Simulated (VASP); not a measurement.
Wanted: the native input for a VASP 6.6.1 run.

* Task: single point
* Functional: PBE
* Potentials or basis: VASP PAW PBE potentials, release 64 (W_sv, S)
* Cutoff: 520 eV
* k mesh: 12 × 12 × 1
* Occupations: fermi-dirac, width 0.02 eV
* Spin: no spin polarisation
* Dipole correction: yes
* Further INCAR settings: ALGO = Normal; EDIFF = 1e-06; NBANDS = 20

The structure of WS2 lies in POSCAR:

```
WS2
1.0
    3.0530985890      0.0000000000      0.0000000000
   -1.5265492945      2.6440609383      0.0000000000
    0.0000000000      0.0000000000     30.8325707176
W S
1 2
Direct
    0.3333333333      0.6666666667      0.2918991116
    0.6666666667      0.3333333333      0.3439514108
    0.6666666667      0.3333333333      0.2398468124
```

This cell differs from its parent crystal: strain -4.0%.

The input as run:

INCAR

```
SYSTEM = WS2
  PREC = Accurate
  ENCUT = 520
  EDIFF = 1E-6
  ISMEAR = -1
  SIGMA = 0.02
  LREAL = .FALSE.
  LASPH = .TRUE.
  NELM = 60
  ALGO = Normal
  ISIF = 2
  LWAVE = .FALSE.
  LCHARG = .FALSE.
  LDIPOL = .TRUE.
  IDIPOL = 3
  DIPOL = 0.5 0.5 0.292
  GGA = PE
  NBANDS = 20
```

KPOINTS

```
regular mesh
0
G
  12 12 1
  0 0 0
```

Potentials or basis: VASP PAW PBE potentials, release 64 (W_sv, S).

Launch:

```sh
$ cat potpaw_PBE.64/W_sv/POTCAR potpaw_PBE.64/S/POTCAR > POTCAR
$ mpirun -np 1 vasp_std > vasp.out
```

Results of the run:

The largest force is 0.337 eV/Å. The band gap on the k mesh is 1.83 eV (least direct gap 2.44 eV).

Caveat: the cell differs from its parent crystal (strain -4.0%); spin-orbit coupling is left out, which moves the levels of the heavy elements.

Wall time 4.8 min on 1 thread of AMD EPYC 7R13 (shared host), peak memory 0.41 GiB.
